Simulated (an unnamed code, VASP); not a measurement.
# MnO in VASP and in the unnamed code

File INCAR:

```
SYSTEM = MnO
PREC     = Accurate       ! precision mode
ENCUT    = 600            ! plane-wave cutoff, eV
EDIFF    = 1E-6           ! SCF threshold, eV
ISMEAR   = 0              ! smearing method
SIGMA    = 0.1            ! smearing width, eV
LREAL    = .FALSE.        ! projectors in reciprocal space
LASPH    = .TRUE.         ! aspherical terms in the spheres
NELM     = 200            ! most SCF steps
ALGO     = Normal         ! electronic algorithm
ISIF     = 2              ! what is computed and relaxed
LWAVE    = .FALSE.        ! write WAVECAR
LCHARG   = .TRUE.         ! write CHGCAR
ISPIN    = 2              ! spin polarisation
MAGMOM   = 4 4 4 4 0 0 0 0 ! initial moments
LORBIT   = 11             ! projections on sites
LMAXMIX  = 4              ! l up to which the mixer works
GGA      = PE             ! functional
LELF     = .TRUE.         ! ELF
LVHAR    = .TRUE.       
NBANDS   = 52             ! bands
GGA_COMPAT= .FALSE.
```

Contents of KPOINTS:

```
Automatic mesh
0
G
  6 6 2
  0 0 0
```

File POSCAR:

```
MnO
1.0
    2.9330127600      0.0000000000      0.0000000000
   -1.4665063800      2.5400635600      0.0000000000
    0.0000000000      0.0000000000      9.6648028100
Mn O
4 4
Direct
    0.3333333300      0.6666666700      0.8750000000
    0.6666666700      0.3333333300      0.1250000000
    0.6666666700      0.3333333300      0.3750000000
    0.3333333300      0.6666666700      0.6250000000
    0.6666666700      0.3333333300      0.7500000000
    0.0000000000      0.0000000000      0.0000000000
    0.3333333300      0.6666666700      0.2500000000
    0.0000000000      0.0000000000      0.5000000000
```

Input for the unnamed code:

```yaml
crystal:
  lattice:
    - [2.93301276, 0.0, 0.0]
    - [-1.46650638, 2.54006356, 0.0]
    - [0.0, 0.0, 9.66480281]
  atoms:
    - { symbol: Mn, position: [0.33333333, 0.66666667, 0.875], spin: 4.0 }
    - { symbol: Mn, position: [0.66666667, 0.33333333, 0.125], spin: 4.0 }
    - { symbol: Mn, position: [0.66666667, 0.33333333, 0.375], spin: 4.0 }
    - { symbol: Mn, position: [0.33333333, 0.66666667, 0.625], spin: 4.0 }
    - { symbol: O, position: [0.66666667, 0.33333333, 0.75] }
    - { symbol: O, position: [0.0, 0.0, 0.0] }
    - { symbol: O, position: [0.33333333, 0.66666667, 0.25] }
    - { symbol: O, position: [0.0, 0.0, 0.5] }
basis:
  ecutwfc: 420
kpoints:
  mp_grid: { grid: [6, 6, 2] }
hamiltonian:
  xc: pbe
scf:
  occupations: { method: gaussian, width: 0.1 }
  lower_state_search: "off"
output:
  forces: true
  stress: true
  eigenvalues: true
  populations: true
magnetization:
  spin_polarized: true
```

Alike in both runs: task single point; functional PBE; k mesh 6 × 6 × 2; occupations gaussian, width 0.1 eV; collinear spin.

|  | VASP | unnamed code |
| --- | --- | --- |
| version | VASP 6.6.1 | unnamed code |
| potentials or method | VASP PAW PBE potentials, release 64 (Mn_pv, O) | scalar-relativistic, plane waves, PAW |
| plane-wave cutoff (eV) | 600 | 420 |
| valence electrons in the cell | 76 | 84 |

|  | VASP | unnamed code | unnamed code less VASP |
| --- | --- | --- | --- |
| gap on the k mesh at the Fermi level (eV) | none | none | - |
| rms of the force components (eV/Å) | 0.458 | 0.449 | -0.0085 |
| net moment per atom (μB) | 1.96 | 1.96 | 0.000 |
| size of the moment on the site where the two differ most (μB) | 3.63 | 3.31 | -0.324 |

Site moments also hang on the region over which each program counts them. Atom by atom the forces differ by 0.008 eV/Å (rms over components). A gap of «none» marks a metal or a gap that the smearing closes. With one functional, cell and mesh, what is left measures potentials, basis and numerics. VASP's potentials hold 76 valence electrons a cell and the unnamed code's 84, so a difference there can come from the potentials and not from the codes.

The k mesh is coarse, so the values compare programs but aren't converged.

How long it took:

- unnamed code: 20 s of wall time on 1 thread of an Arm Neoverse N1, started by `dft run input.yaml --threads 1 --pin off --max-ram 2560MiB --backend cpu --events-out ev --progress --plain --runs-dir out`.

Each run was timed once on a shared host, so it is rough. A time includes anything else that the run computed. The unnamed code was a development build. These times show the scale of the cost.
